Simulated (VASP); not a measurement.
**Ni2Ge: single point with PBE**

The system is Ni2Ge.

```
CELL_PARAMETERS angstrom
2.75501 0.00000 0.00000
0.00000 2.75501 0.00000
0.00000 0.00000 6.00409
ATOMIC_POSITIONS crystal
Ni 0.50000 0.50000 0.26608
Ni 0.50000 0.50000 0.73392
Ge 0.50000 0.50000 0.00000
```

The cell was generated, and may not be a known phase.

```json
{"Program": "VASP 6.6.1", "Task": "single point", "Functional": "PBE", "Potentials or basis": "VASP PAW PBE potentials, release 64 (Ni_sv_GW, Ge_d)", "Cutoff": "690 eV", "k mesh": "6 × 6 × 4", "Occupations": "gaussian, width 0.1 eV", "Spin": "collinear spin, ferromagnetic start", "Starting moments": "[2.0, 2.0, 0.0] μB"}
```

| Item | Value |
| --- | --- |
| Pressure | 103.7 GPa |
| Largest force | 29.552 eV/Å |
| Band gap on the k mesh | zero (filled and empty bands overlap) |
| Net moment | 0.00 μB per cell |
| Valence electrons inside the program's atomic spheres | Ni 16.80; Ge 13.75 |

Forces in eV/Å, atoms in the order of the input:
```
Ni    0.000   0.000  29.552
Ni    0.000   0.000 -29.552
Ge    0.000   0.000   0.000
```

Stress tensor (GPa, compression positive):
```
 -6.12   0.00   0.00
  0.00  -6.12   0.00
  0.00   0.00 323.23
```

Levels at points of the mesh, in eV from the Fermi level:
Spin up:
```
           k point  band 22  band 23  band 24  band 25  band 26  band 27  band 28  band 29
(0.00, 0.00, 0.00)    -2.12    -1.54    -1.54    -0.50    -0.49     7.22     7.22     7.77
(0.50, 0.00, 0.00)    -1.48    -1.03    -0.98    -0.74     1.62     1.96     1.99     4.23
(0.50, 0.50, 0.00)    -0.15    -0.15     0.03     0.03     0.47     5.02     5.56     5.63
(0.00, 0.00, 0.50)    -1.72    -1.72    -0.51    -0.49     0.29     3.54     7.46     7.46
(0.50, 0.00, 0.50)    -1.02    -0.99    -0.62    -0.12     0.10     1.30     3.86     6.77
(0.50, 0.50, 0.50)    -0.16    -0.14     0.80     0.80     0.88     3.91     3.91     5.02
```
Spin down:
| k point | band 22 | band 23 | band 24 | band 25 | band 26 | band 27 | band 28 | band 29 |
| --- | --- | --- | --- | --- | --- | --- | --- | --- |
| (0.00, 0.00, 0.00) | -2.12 | -1.54 | -1.54 | -0.50 | -0.49 | 7.22 | 7.22 | 7.77 |
| (0.50, 0.00, 0.00) | -1.48 | -1.03 | -0.98 | -0.74 | 1.62 | 1.97 | 1.99 | 4.23 |
| (0.50, 0.50, 0.00) | -0.15 | -0.15 | 0.03 | 0.03 | 0.47 | 5.02 | 5.56 | 5.63 |
| (0.00, 0.00, 0.50) | -1.72 | -1.72 | -0.51 | -0.49 | 0.29 | 3.54 | 7.46 | 7.46 |
| (0.50, 0.00, 0.50) | -1.02 | -0.99 | -0.62 | -0.12 | 0.10 | 1.30 | 3.87 | 6.77 |
| (0.50, 0.50, 0.50) | -0.16 | -0.14 | 0.80 | 0.80 | 0.88 | 3.91 | 3.91 | 5.02 |

It took 4.5 min on 1 thread of Intel(R) Xeon(R) Platinum 8259CL CPU @ 2.50GHz (Skylake/Cascade Lake), with other jobs on the host, peak memory 0.28 GiB.

Caveat: the k points lie up to 0.38 Å⁻¹ apart, too coarse for converged energies and pressures of a metal; atoms lie so close that the PAW spheres overlap strongly, which falsifies energies and pressures; the moments typed at the start vanished in this run; forces of over 1 eV/Å act on the atoms, so gaps and moduli don't describe the material at rest.
